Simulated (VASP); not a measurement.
**BaHfGe: single point with r2SCAN**

The system is BaHfGe.

```
Ba Ge Hf
1.0
     4.84405    0.05768    0.01998
    -2.37207    3.93773   -0.14614
     0.03995   -0.31443    8.69747
Ba Ge Hf
2 2 2
Direct
  0.98605 0.99873 0.99889
  0.99837 0.99800 0.49441
  0.35860 0.67867 0.75756
  0.64057 0.32098 0.24939
  0.33688 0.65584 0.25560
  0.64439 0.32716 0.75220
```

* Program: VASP 6.6.1
* Task: single point
* Functional: r2SCAN
* Potentials or basis: VASP PAW PBE potentials, release 64 (Ba_sv, Ge_d, Hf_pv)
* Cutoff: 520 eV
* k mesh: 4 × 5 × 2, shifted
* Occupations: methfessel-paxton, width 0.1365 eV
* Spin: no spin polarisation

- Pressure: 4.7 GPa
- Largest force: 1.475 eV/Å
- Band gap on the k mesh: zero (band 34 reaches 4.31 eV, above the bottom of band 35 at 4.16 eV)

Forces in eV/Å, atoms in the order of the input:
```
Ba   0.202  0.010  0.221
Ba  -0.032  0.046  0.476
Ge  -1.271 -0.730 -0.161
Ge   0.999  0.210 -0.077
Hf  -0.892 -0.030 -0.180
Hf   0.994  0.494 -0.280
```

Stress tensor (GPa, compression positive):
```
 1.66 -1.53 -0.03
-1.53  5.35  1.90
-0.03  1.90  7.17
```

Levels at points of the mesh, in eV from the Fermi level:
| k point | band 32 | band 33 | band 34 | band 35 | band 36 | band 37 |
| --- | --- | --- | --- | --- | --- | --- |
| (0.00, 0.00, 0.25) | -1.90 | -0.40 | -0.30 | 0.26 | 0.56 | 0.65 |

It took 10 min on 1 thread of Intel(R) Xeon(R) Platinum 8259CL CPU @ 2.50GHz (Skylake/Cascade Lake), with other jobs on the host, peak memory 0.39 GiB.

Caveat: the k points lie up to 0.38 Å⁻¹ apart; the PAW data sets were made with another functional, which shifts forces and pressure a little; spin-orbit coupling is left out, which moves the levels of the heavy elements.
